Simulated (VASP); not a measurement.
**Re: relaxation of cell and atoms with PBEsol+D3(BJ)**

Re:

```
Re
1.0
     2.76080    0.00000    0.00000
    -1.38040    2.39092    0.00000
     0.00000    0.00000    4.45820
Re
2
Direct
  0.66667 0.33333 0.75000
  0.33333 0.66667 0.25000
```

```yaml
Program: VASP 6.6.1
Task: relaxation of cell and atoms
Functional: PBEsol
Dispersion: D3(BJ)
Potentials_or_basis: VASP PAW PBE potentials, release 64 (Re)
Cutoff: 600 eV
k_mesh: 11 × 11 × 6
Occupations: fermi-dirac, width 0.05 eV
Spin: no spin polarisation
Dipole_correction: no
Further_INCAR_settings: ALGO = Normal; EDIFF = 1e-07; IBRION = 2; EDIFFG = -0.02; NSW = 80; ISIF = 3
```

* Relaxed volume: 14.29 Å³/atom
* Relaxed cell: a = 2.734 Å, b = 2.734 Å, c = 4.415 Å, α = 90.00°, β = 90.00°, γ = 120.00°
* Space group after relaxing (to 0.1 Å): P6_3/mmc (No. 194)
* Energy gained by relaxing: 16.2 meV/atom
* Ionic steps: 4
* Pressure after relaxing: -0.1 GPa
* Band gap on the k mesh: zero (bands 7 and 8 overlap by 3.23 eV)
* Dispersion energy per atom: -0.707 eV

Stress tensor (GPa, compression positive):
```
-0.17  0.00  0.00
 0.00 -0.17  0.00
 0.00  0.00 -0.09
```

Step by step:
| step | energy change (eV) | largest force (eV/Å) | pressure (GPa) | volume (Å³) |
| --- | --- | --- | --- | --- |
| 1 | 0.0000 | 0.0000 | -11.67 | 29.43 |
| 2 | 0.6596 | 0.0000 | 71.78 | 25.10 |
| 3 | -0.0323 | 0.0000 | -0.73 | 28.62 |
| 4 | -0.0324 | 0.0000 | -0.14 | 28.57 |

Final structure:
```
CELL_PARAMETERS angstrom
2.73380 0.00000 0.00000
-1.36690 2.36754 0.00000
0.00000 0.00000 4.41473
ATOMIC_POSITIONS crystal
Re 0.66667 0.33333 0.75000
Re 0.33333 0.66667 0.25000
```

Levels at points of the mesh, in eV from the Fermi level:
```tsv
k point	band 5	band 6	band 7	band 8	band 9	band 10
(0.00, 0.00, 0.00)	-1.67	-0.80	-0.80	0.18	0.18	0.67
(0.00, 0.00, 0.50)	-1.81	-1.81	-1.81	-1.81	2.66	2.66
```

It took 64 s on 1 thread of AMD EPYC 7R13 Processor (Zen 3), on a shared host, peak memory 0.16 GiB.

Caveat: the PAW data sets were made with another functional, which shifts forces and pressure a little; spin-orbit coupling is left out, which moves the levels of the heavy elements.
